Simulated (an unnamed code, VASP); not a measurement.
Two plane-wave programs on Cu

The input POSCAR:

```
Cu
1.0
    2.4028725322      0.0000000000      0.0000000000
   -1.2014362661      2.0809486550      0.0000000000
    0.0000000000      0.0000000000      8.0573413583
Cu
4
Direct
    0.0000000000      0.0000000000      0.0000000000
    0.3333333333      0.6666666667      0.2500000000
    0.0000000000      0.0000000000      0.5000000000
    0.6666666667      0.3333333333      0.7500000000
```

INCAR.step1

```
SYSTEM = Cu
ALGO = Normal
EDIFF = 1E-4
ENCUT = 520
GGA = PE
ISMEAR = 0
LASPH = .TRUE.
LCHARG = .FALSE.
LREAL = .FALSE.
LWAVE = .TRUE.
NBANDS = 30
NELM = 60
PREC = Accurate
SIGMA = 0.15
```

The input INCAR.step2:

```
SYSTEM = Cu
ALGO = Normal
EDIFF = 1E-6
ENCUT = 520
ISIF = 2
ISMEAR = 0
ISTART = 1
LASPH = .TRUE.
LCHARG = .FALSE.
LMIXTAU = .TRUE.
LREAL = .FALSE.
LWAVE = .FALSE.
METAGGA = R2SCAN
NBANDS = 30
NELM = 60
PREC = Accurate
SIGMA = 0.15
```

The input KPOINTS:

```
k-points
0
G
  24 24 6
  0 0 0
```

Input for the unnamed code:

```yaml
crystal:
  lattice:
    - [2.4028725322, 0.0, 0.0]
    - [-1.2014362661, 2.080948655, 0.0]
    - [0.0, 0.0, 8.0573413583]
  atoms:
    - { symbol: Cu, position: [0.0, 0.0, 0.0] }
    - { symbol: Cu, position: [0.3333333333, 0.6666666667, 0.25] }
    - { symbol: Cu, position: [0.0, 0.0, 0.5] }
    - { symbol: Cu, position: [0.6666666667, 0.3333333333, 0.75] }
basis:
  ecutwfc: 500
kpoints:
  mp_grid: { grid: [24, 24, 6] }
hamiltonian:
  xc: r2scan
scf:
  occupations: { method: gaussian, width: 0.15 }
output:
  forces: true
  stress: true
  eigenvalues: true
```

Change from the starting cell: strain -0.050 along x and y, -0.025 along z, atoms carried along.

Alike in both runs: task single point; functional r2SCAN; k mesh 24 × 24 × 6; occupations gaussian, width 0.15 eV; no spin polarisation.

|  | VASP | unnamed code |
| --- | --- | --- |
| version | VASP 6.6.1 | unnamed code |
| potentials or method | VASP PAW PBE potentials, release 64 (Cu) | scalar-relativistic, plane waves, PAW |
| plane-wave cutoff (eV) | 520 | 500 |
| valence electrons in the cell | 44 | 76 |

VASP gave:

* gap on the k mesh at the Fermi level (eV): none
* pressure (GPa): 29.5
* traceless stress, the component that is largest in VASP (GPa): -5.32

Task: Which values does the unnamed code return?

Result: gap on the k mesh at the Fermi level (eV): none; pressure (GPa): 28.8; traceless stress, the component that is largest in VASP (GPa): -5.23.

VASP's potentials were made for PBE, not for r2SCAN. A gap of «none» marks a metal or a gap that the smearing closes. Both programs put the cell under a high pressure, so it lies far from rest at this level. VASP's potentials hold 44 valence electrons a cell and the unnamed code's 76, so a difference there can come from the potentials and not from the codes.

Time and hardware:

|  | unnamed code | VASP |
| --- | --- | --- |
| wall time | 31 s | not given |
| run on | 2 threads | 1 core |
| processor | Intel Xeon at 2.7 GHz | Intel Xeon 6975P-C (Granite Rapids) |
| launch command | `dft run input.yaml --threads 2 --pin off --max-ram 5120MiB --backend cpu --events-out ev --progress --plain --runs-dir out` | `mpirun -np 1 vasp_std > vasp.out` |

Each time is that of a single run on a host shared with other jobs, which can slow it. A time includes anything else that the run computed. The unnamed code was a development build. These times show the scale of the cost.
